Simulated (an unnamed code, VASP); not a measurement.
# Sc2AlAs3 in VASP and in the unnamed code

```xyz
6
Lattice="5.2415 0.0000 0.0000 -2.6207 4.5393 0.0000 0.0000 0.0000 5.4472" Properties=species:S:1:pos:R:3 pbc="T T T"
Sc    0.0000    3.0262    0.0000
Sc    2.6207    1.5131    0.0000
Al    0.0000    0.0000    0.0000
As    0.0000    3.0262    2.7236
As    2.6207    1.5131    2.7236
As    0.0000    0.0000    2.7236
```

Alike in both runs: functional PBE; k mesh 12 × 12 × 8; occupations gaussian, width 0.1 eV; no spin polarisation.

The unnamed code relaxed the structure, and its values are those at the end. VASP's run is a single point on that final structure, the one shown.

```csv
,VASP,unnamed code
version,VASP 6.6.1,unnamed code
potentials or method,"VASP PAW PBE potentials, release 64 (Sc_sv, Al, As)","scalar-relativistic, plane waves, PAW"
plane-wave cutoff (eV),520,420
valence electrons in the cell,40,70
```

VASP gave:

```
gap on the k mesh at the Fermi level (eV) : none
pressure (GPa)                            : 0.1
```

**Question.** What did the unnamed code give for the same quantities?

**Answer.** gap on the k mesh at the Fermi level (eV): none; pressure (GPa): 0.0.

A gap of «none» marks a metal or a gap that the smearing closes. With one functional, cell and mesh, what is left measures potentials, basis and numerics. VASP's potentials hold 40 valence electrons a cell and the unnamed code's 70, so a difference there can come from the potentials and not from the codes.

Run times:

- unnamed code: 132 s of wall time on 1 thread of an Intel Xeon Platinum 8488C (Sapphire Rapids), started by `dft run input.yaml --threads 1 --pin off --max-ram 2560MiB --backend cpu --events-out ev --progress --plain --runs-dir out`.

Each run was timed once on a host shared with other jobs, which can slow it. The unnamed code's time covers its whole relaxation, of 5 steps. The unnamed code was a development build. These times show the scale of the cost.
